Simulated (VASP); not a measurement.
# BaO (Fm-3m) in VASP: single point with PBE

Aim: the single point of BaO with PBE.

Program: VASP 6.6.1. These are calculated values, not measurements. Logs are shortened: lines on timing, memory, paths and dates and some standing lists are left out, and cuts for length are marked.

## 1. The cell of the first run

The structure is cubic, space group Fm-3m (No. 225). The conventional cell has a = 5.574 Å, b = 5.574 Å, c = 5.574 Å, α = 90.00°, β = 90.00°, γ = 90.00°. Ba (site symmetry m-3m) has 6 O at 2.79 Å within 3.7 Å. Within 3.7 Å of O (site symmetry m-3m) lie 6 Ba at 2.79 Å.

## 2. Single point, PBE

Input file INCAR:

```
SYSTEM = BaO
ALGO = Normal ; EDIFF = 1E-6
ENCUT = 1340 ; GGA = PE
GGA_COMPAT = .False. ; ISIF = 2
ISMEAR = 0 ; LASPH = .True.
LCHARG = .False. ; LREAL = .False.
LWAVE = .False. ; NBANDS = 15
NELM = 120 ; PREC = Accurate
SIGMA = 0.02
```

Input file KPOINTS:

```
k-points
0
Gamma
  8 8 8
  0 0 0
```

Input file POSCAR:

```
BaO
1.0
    0.0000000000      2.7870116223      2.7870116223
    2.7870116223      0.0000000000      2.7870116223
    2.7870116223      2.7870116223      0.0000000000
Ba O
1 1
Direct
    0.0000000000      0.0000000000      0.0000000000
    0.5000000000      0.5000000000      0.5000000000
```

Potentials or basis: VASP PAW PBE potentials, release 64 (Ba_sv, O_h).

Run with:

```
> cat potpaw_PBE.64/Ba_sv/POTCAR potpaw_PBE.64/O_h/POTCAR > POTCAR
> mpirun -np 1 vasp_std > vasp.out
```

OUTCAR:

```text
SYSTEM = BaO
   EDIFF = 1E-6
   ENCUT = 1340
   GGA = PE
   ISIF = 2
   ISMEAR = 0
   LASPH = .True.
   LREAL = .False.
   NELM = 120
   PREC = Accurate

 ion  position               nearest neighbor table
   1  0.000  0.000  0.000-   2 2.79   2 2.79   2 2.79   2 2.79   2 2.79   2 2.79
   2  0.500  0.500  0.500-   1 2.79   1 2.79   1 2.79   1 2.79   1 2.79   1 2.79

  LATTYP: Found a face centered cubic cell.
 ALAT       =     5.5740232446

  Lattice vectors:

 A1 = (   0.0000000000,   2.7870116223,   2.7870116223)
 A2 = (   2.7870116223,   0.0000000000,   2.7870116223)
 A3 = (   2.7870116223,   2.7870116223,   0.0000000000)

Analysis of symmetry for initial positions (statically):
=====================================================================
 Subroutine PRICEL returns:
 Original cell was already a primitive cell.

 Routine SETGRP: Setting up the symmetry group for a
 face centered cubic supercell.

 Subroutine GETGRP returns: Found 48 space group operations
 (whereof 48 operations were pure point group operations)
 out of a pool of 48 trial point group operations.

The static configuration has the point symmetry O_h .

Analysis of symmetry for dynamics (positions and initial velocities):
=====================================================================
 Subroutine PRICEL returns:
 Original cell was already a primitive cell.

 Routine SETGRP: Setting up the symmetry group for a
 face centered cubic supercell.

 Subroutine GETGRP returns: Found 48 space group operations
 (whereof 48 operations were pure point group operations)
 out of a pool of 48 trial point group operations.

The dynamic configuration has the point symmetry O_h .

 Subroutine INISYM returns: Found 48 space group operations
 (whereof 48 operations are pure point group operations),
 and found     1 'primitive' translations

----------------------------------------------------------------------------------------

                                     Primitive cell

  volume of cell :      43.2959

  direct lattice vectors                    reciprocal lattice vectors
     0.000000000  2.787011622  2.787011622    -0.179403629  0.179403629  0.179403629
     2.787011622  0.000000000  2.787011622     0.179403629 -0.179403629  0.179403629
     2.787011622  2.787011622  0.000000000     0.179403629  0.179403629 -0.179403629

  length of vectors
     3.941429635  3.941429635  3.941429635     0.310736201  0.310736201  0.310736201

  position of ions in fractional coordinates (direct lattice)
     0.000000000  0.000000000  0.000000000
     0.500000000  0.500000000  0.500000000

  ion indices of the primitive-cell ions
   primitive index   ion index
                 1           1
                 2           2

----------------------------------------------------------------------------------------

 KPOINTS: k-points

Automatic generation of k-mesh.
 Grid dimensions read from file:
 generate k-points for:    8    8    8

 Generating k-lattice:

  Cartesian coordinates                     Fractional coordinates (reciprocal lattice)
    -0.022425454  0.022425454  0.022425454     0.125000000  0.000000000  0.000000000
     0.022425454 -0.022425454  0.022425454     0.000000000  0.125000000  0.000000000
     0.022425454  0.022425454 -0.022425454     0.000000000  0.000000000  0.125000000

  Length of vectors
     0.038842025  0.038842025  0.038842025

  Shift w.r.t. Gamma in fractional coordinates (k-lattice)
     0.000000000  0.000000000  0.000000000

 Subroutine IBZKPT returns following result:
 ===========================================

 Found     29 irreducible k-points:

 Following reciprocal coordinates:
            Coordinates               Weight
  0.000000  0.000000  0.000000      1.000000
  0.125000  0.000000  0.000000      8.000000
  0.250000  0.000000  0.000000      8.000000
  0.375000  0.000000  0.000000      8.000000
  0.500000  0.000000  0.000000      4.000000
  0.125000  0.125000  0.000000      6.000000
[... 16 lines left out ...]
  0.500000  0.250000  0.125000     48.000000
 -0.375000  0.250000  0.125000     24.000000
 [... further k-points ...]
   k-points           NKPTS =     29   k-points in BZ     NKDIM =     29   number of bands    NBANDS=     15
   number of dos      NEDOS =    301   number of ions     NIONS =      2
   total plane-waves  NPLWV = 110592
   dimension x,y,z NGX =    48 NGY =   48 NGZ =   48
   dimension x,y,z NGXF=    96 NGYF=   96 NGZF=   96
   ions per type =               1   1
   NGX,Y,Z   is equivalent  to a cutoff of  20.25, 20.25, 20.25 a.u.
   NGXF,Y,Z  is equivalent  to a cutoff of  40.49, 40.49, 40.49 a.u.
 SYSTEM =  BaO
   PREC   = accura    normal or accurate (medium, high low for compatibility)
   ISTART =      0    job   : 0-new  1-cont  2-samecut
   ICHARG =      2    charge: 1-file 2-atom 10-const
   ISPIN  =      1    spin polarized calculation?
   LNONCOLLINEAR =      F non collinear calculations
   LSORBIT =      F    spin-orbit coupling
   LASPH  =      T    aspherical Exc in radial PAW
   ENCUT  = 1340.0 eV  98.49 Ry    9.92 a.u.  11.76 11.76 11.76*2*pi/ulx,y,z
   NELM   =    120;   NELMIN=  2; NELMDL= -5     # of ELM steps
   EDIFF  = 0.1E-05   stopping-criterion for ELM
   LREAL  =      F    real-space projection
   EDIFFG = 0.1E-04   stopping-criterion for IOM
   NSW    =      0    number of steps for IOM
   IBRION =     -1    ionic relax: 0-MD 1-quasi-New 2-CG
   NFREE  =      0    steps in history (QN), initial steepest desc. (CG)
   ISIF   =      2    stress and relaxation
   ISYM   =      2    0-nonsym 1-usesym 2-fastsym
   POTIM  = 0.5000    time-step for ionic-motion
   TEBEG  =    0.0;   TEEND  =   0.0 temperature during run
   PSTRESS=    0.0 pullay stress
   NELECT =      16.0000    total number of electrons
   NUPDOWN=      -1.0000    fix difference up-down
   EMIN   =  10.00;   EMAX   =-10.00  energy-range for DOS
   EFERMI =   0.00;   METHOD = LEGACY
   ISMEAR =     0;   SIGMA  =   0.02  broadening in eV -4-tet -1-fermi 0-gaus
   EFERMI_NEDOS =   21; number of points for ismear=-14 and -15
   IALGO  =     38    algorithm
   IMIX   =      4    mixing-type and parameters
     AMIX     =   0.40;   BMIX     =  1.00
     AMIX_MAG =   1.60;   BMIX_MAG =  1.00
  volume/ion in A,a.u.               =      21.65       146.09
  Fermi-wavevector in a.u.,A,eV,Ry     =   1.174806  2.220061 18.778332  1.380168
  Thomas-Fermi vector in A             =   2.311197
   LORBIT       =      0    0 simple, 1 ext, 2 COOP (PROOUT), +10 PAW based schemes
   GGA     = PE    functional components
   LHFCALC =     F    Hartree Fock is set to
   AEXX    =    0.0000 exact exchange contribution
   IVDW    =     0    specifies the selected vdW correction
   LEPSILON=     F    determine dielectric tensor
   LRPA    =     F    only Hartree local field effects (RPA)
 non-spin polarized calculation
 Gauss-broadening in eV      SIGMA  =   0.02
  energy-cutoff  :     1340.00
  volume of cell :       43.30
 maximum number of plane-waves:      4909
   NGX = 23   NGY = 23   NGZ = 23

 number of electron      15.9999999 magnetization

 Free energy of the ion-electron system (eV)
  ---------------------------------------------------
  ext. energy  EPLUGINS =         0.00000000
  ---------------------------------------------------
  free energy    TOTEN  =       -11.81196530 eV

  energy without entropy =      -11.81196530  energy(sigma->0) =      -11.81196530

 E-fermi :   2.0842     XC(G=0):  -9.5340

 val. band max:        1.9228391550   @ k =   0.5000   0.5000   0.0000
 cond. band min:       3.9617555382   @ k =   0.5000   0.5000   0.0000
 fundamental gap:      2.0389163831
 Fermi energy:         2.0841991114

 k-point     1 :       0.0000    0.0000    0.0000
  band No.  band energies     occupation
      1     -23.9878      2.00000
      2     -13.0351      2.00000
      3      -8.5385      2.00000
      4      -8.5385      2.00000
      5      -8.5385      2.00000
      6       1.6292      2.00000
      7       1.6292      2.00000
      8       1.6292      2.00000
      9       5.3935      0.00000
     10       6.6169      0.00000
     11       6.6169      0.00000
     12       6.6169      0.00000
     13       8.8356      0.00000
     14       8.8356      0.00000
     15      11.8852      0.00000

 k-point     2 :       0.1250    0.0000    0.0000
  band No.  band energies     occupation
      1     -23.9545      2.00000
      2     -13.1345      2.00000
      3      -8.5735      2.00000
      4      -8.5561      2.00000
      5      -8.5561      2.00000
      6       1.2978      2.00000
      7       1.4364      2.00000
      8       1.4364      2.00000
      9       6.0225      0.00000
     10       6.5011      0.00000
     11       6.9001      0.00000
     12       6.9001      0.00000
     13       9.2211      0.00000
     14       9.2211      0.00000
     15      12.8194      0.00000

 k-point     3 :       0.2500    0.0000    0.0000
  band No.  band energies     occupation
      1     -23.8722      2.00000
      2     -13.3748      2.00000
      3      -8.6518      2.00000
      4      -8.5977      2.00000
      5      -8.5977      2.00000
      6       0.6804      2.00000
      7       1.0242      2.00000
      8       1.0242      2.00000
      9       6.3893      0.00000
     10       7.6033      0.00000
     11       7.6645      0.00000
     12       7.6645      0.00000
     13      10.1798      0.00000
     14      10.1798      0.00000
     15      14.8303      0.00000

 k-point     4 :       0.3750    0.0000    0.0000
  band No.  band energies     occupation
      1     -23.7872      2.00000
      2     -13.6159      2.00000
      3      -8.7225      2.00000
      4      -8.6380      2.00000
      5      -8.6380      2.00000
      6       0.1861      2.00000
      7       0.6671      2.00000
      8       0.6671      2.00000
      9       6.6476      0.00000
     10       8.5837      0.00000
     11       8.5837      0.00000
     12       9.2312      0.00000
     13      11.3952      0.00000
     14      11.3952      0.00000
     15      15.6286      0.00000
[... 307 lines left out ...]
 k-point    22 :       0.3750    0.2500    0.1250
  band No.  band energies     occupation
      1     -23.8128      2.00000
      2     -13.4081      2.00000
      3      -8.9349      2.00000
      4      -8.7704      2.00000
      5      -8.6734      2.00000
      6       0.5472      2.00000
      7       0.9983      2.00000
      8       1.5671      2.00000
      9       5.5815      0.00000
     10       7.5390      0.00000
     11       8.5226      0.00000
     12       8.8403      0.00000
     13      10.4387      0.00000
     14      11.1377      0.00000
     15      16.2613      0.00000

 k-point    23 :       0.5000    0.2500    0.1250
  band No.  band energies     occupation
      1     -23.7457      2.00000
      2     -13.5129      2.00000
      3      -9.1078      2.00000
      4      -8.9875      2.00000
      5      -8.6543      2.00000
      6       0.5540      2.00000
      7       0.8115      2.00000
      8       1.4058      2.00000
      9       6.0705      0.00000
     10       7.8619      0.00000
     11       9.2042      0.00000
     12       9.3608      0.00000
     13      11.3184      0.00000
     14      12.7453      0.00000
     15      14.5811      0.00000

 k-point    24 :      -0.3750    0.2500    0.1250
  band No.  band energies     occupation
      1     -23.7175      2.00000
      2     -13.5571      2.00000
      3      -9.1277      2.00000
      4      -9.1250      2.00000
      5      -8.6469      2.00000
      6       0.4606      2.00000
      7       1.0417      2.00000
      8       1.1105      2.00000
      9       6.7631      0.00000
     10       7.3625      0.00000
     11       9.6637      0.00000
     12       9.7143      0.00000
     13      11.8629      0.00000
     14      13.5489      0.00000
     15      13.9019      0.00000

 [... further k-points ...]

------------------------ aborting loop because EDIFF is reached ----------------------------------------

  FORCE on cell =-STRESS in cart. coord.  units (eV):
  Direction    XX          YY          ZZ          XY          YZ          ZX
  --------------------------------------------------------------------------------------
  -------------------------------------------------------------------------------------
  Total        0.4006409      0.4006409      0.4006409      0.0000000     -0.0000000      0.0000000
  in kB       14.8258489     14.8258489     14.8258489      0.0000000     -0.0000000      0.0000000
  external PRESSURE =      14.8258489 kB  Pullay stress =       0.0000000 kB

 VOLUME and BASIS-vectors are now :
 -----------------------------------------------------------------------------
  energy-cutoff  :     1340.00
  volume of cell :       43.30
      direct lattice vectors                 reciprocal lattice vectors
     0.000000000  2.787011622  2.787011622    -0.179403629  0.179403629  0.179403629
     2.787011622  0.000000000  2.787011622     0.179403629 -0.179403629  0.179403629
     2.787011622  2.787011622  0.000000000     0.179403629  0.179403629 -0.179403629

 POSITION                                       TOTAL-FORCE (eV/Angst)
 -----------------------------------------------------------------------------------
      0.00000      0.00000      0.00000        -0.000000      0.000000      0.000000
      2.78701      2.78701      2.78701         0.000000     -0.000000     -0.000000
 -----------------------------------------------------------------------------------
    total drift:                               -0.000000     -0.000000     -0.000000

  FREE ENERGIE OF THE ION-ELECTRON SYSTEM (eV)
  ---------------------------------------------------
  free  energy   TOTEN  =       -11.8119652983 eV

  energy  without entropy=      -11.8119652983  energy(sigma->0) =      -11.81196530
```

It took 2.4 min on 1 thread of AMD EPYC 7R43 (Zen 3), shared host; peak memory 0.32 GiB.

What came out:

| Item | Value |
| --- | --- |
| Free energy | -11.8120 eV |
| Pressure | 1.5 GPa |
| Band gap on the k mesh | 2.04 eV |

Caveat: spin-orbit coupling is left out, which moves the levels of the heavy elements. A k mesh can miss the band edges.
